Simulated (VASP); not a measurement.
Input of a VASP 6.6.1 run:

The input INCAR:

```
ALGO = Normal ; EDIFF = 1E-6
ENCUT = 600 ; GGA_COMPAT = F
ISIF = 2 ; ISMEAR = 0
LASPH = T ; LCHARG = F
LREAL = F ; LWAVE = F
NBANDS = 11 ; NELM = 120
PREC = Accurate ; SIGMA = 0.02
```

Contents of KPOINTS:

```
k-points
0
Gamma
  12 12 12
```

File POSCAR:

```
BN
1.0
    0.0000000000      3.4845502572      2.1299391772
    1.3519128639      0.0000000000      2.1299391772
    1.3519128639      3.4845502572      0.0000000000
B N
1 1
Direct
    0.0346732303      0.0346732303      0.9653267697
    0.6320267597      0.6320267597      0.3679732403
```

Potentials or basis: VASP PAW LDA potentials, release 64 (B, N).

Command:

```console
$ cat potpaw_LDA.64/B/POTCAR potpaw_LDA.64/N/POTCAR > POTCAR
$ mpirun -np 1 vasp_std > vasp.out
```

**Question.** What does it give for the largest force?

**Answer.** 5.259 eV/Å.

**Question.** Predict the band gap on the k mesh.

**Answer.** 1.80 eV (least direct gap 2.97 eV).

**Question.** Predict the pressure.

**Answer.** -15.1 GPa.

Stress tensor (GPa, compression positive):
```
-36.82   0.00   0.00
  0.00  -1.79   0.00
  0.00   0.00  -6.81
```

Caveat: the cell differs from its parent crystal (strained); the stress differs along the axes, from -37 to -2 GPa; forces of over 1 eV/Å act on the atoms, so gaps and moduli don't describe the material at rest. A k mesh can miss the band edges.

The LDA single point behind this (2 atoms in its input) took 54 s (wall time) on one MPI rank of Intel Xeon Platinum 8259CL (Skylake/Cascade Lake). The host was shared with other jobs, which can slow a run.
